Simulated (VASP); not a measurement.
Set up this calculation in VASP 6.6.1, as the native input.

```
Task                   : single point
Functional             : PBE
Dispersion             : D3(BJ)
Potentials or basis    : VASP PAW PBE potentials, release 64 (Ga_d, Sb)
Cutoff                 : 400 eV
k mesh                 : 6 × 6 × 1
Occupations            : gaussian, width 0.05 eV
Spin                   : no spin polarisation
Dipole correction      : yes
Further INCAR settings : ALGO = Normal; EDIFF = 1e-06; NBANDS = 26; NELMDL = -8
```

The structure of GaSb lies in POSCAR:

```
GaSb
1.0
    4.3491655393      0.0000000000      0.0000000000
   -2.1745827696      3.7664878423      0.0000000000
    0.0000000000      0.0000000000     18.9102905197
Ga Sb
2 2
Direct
    0.3333333333      0.6666666667      0.2752546427
    1.0000000000      1.0000000000      0.5134924030
    0.6666666667      0.3333333333      0.2379656725
    0.6666666667      1.3333333333      0.4762034328
```

This cell differs from its parent crystal: layers slid over each other.

The input as run:

INCAR

```
  ALGO = Normal
  DIPOL = 0.5 0.5 0.376
  EDIFF = 1E-6
  ENCUT = 400
  GGA = PE
  GGA_COMPAT = False
  IDIPOL = 3
  ISIF = 2
  ISMEAR = 0
  IVDW = 12
  LASPH = True
  LCHARG = False
  LDIPOL = True
  LREAL = False
  LWAVE = False
  NBANDS = 26
  NELM = 120
  NELMDL = -8
  PREC = Accurate
  SIGMA = 0.05
```

KPOINTS

```
k-points
0
Gamma
  6 6 1
```

Potentials or basis: VASP PAW PBE potentials, release 64 (Ga_d, Sb).

Run with:

```sh
$ cat potpaw_PBE.64/Ga_d/POTCAR potpaw_PBE.64/Sb/POTCAR > POTCAR
$ mpirun -np 1 vasp_std > vasp.out
```

It gave:

| Property | Result |
| --- | --- |
| Largest force | 0.133 eV/Å |
| Band gap on the k mesh | 0.39 eV (least direct gap 0.67 eV) |
| Dispersion energy per atom | -0.191 eV |

Caveat: the cell differs from its parent crystal (layers slid over each other); semilocal functionals underestimate gaps, and a narrow one can read as zero; spin-orbit coupling is left out, which moves the levels of the heavy elements.

It took 67 s on 1 thread of Intel Xeon 8481C, with other jobs on the host, peak memory 0.3 GiB.
